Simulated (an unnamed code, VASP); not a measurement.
# One calculation of CsBr, two programs

```
CELL_PARAMETERS angstrom
4.34497 0.00000 0.00000
0.00000 4.34497 0.00000
0.00000 0.00000 4.34497
ATOMIC_POSITIONS crystal
Cs 0.00000 0.00000 0.00000
Br 0.50000 0.50000 0.50000
```

Alike in both runs: task single point; functional PBE; k mesh 6 × 6 × 6; occupations gaussian, width 0.02 eV; no spin polarisation.

```csv
,VASP,unnamed code
version,VASP 6.6.1,unnamed code
potentials or method,"VASP PAW PBE potentials, release 64 (Cs_sv, Br), cutoff 500 eV","scalar-relativistic, plane waves, PAW"
valence electrons in the cell,16,16
```

The unnamed code gave:

* gap on the k mesh at the Fermi level (eV): 4.37
* least direct gap on the mesh (eV): 4.38
* pressure (GPa): 0.4

Which values does VASP return?

gap on the k mesh at the Fermi level (eV): 4.36; least direct gap on the mesh (eV): 4.37; pressure (GPa): 0.5.

Neither program's run includes spin-orbit coupling.

How long it took:

- unnamed code: 1.3 s of wall time on 1 thread of an AMD EPYC 7R43 (Zen 3), started by `dft run input.yaml --threads 1 --pin off --max-ram 2560MiB --backend cpu --events-out ev --progress --plain --runs-dir out`.

Each time is that of a single run on a shared host, so it is rough. A time includes anything else that the run computed. The unnamed code was a development build. These times show the scale of the cost.
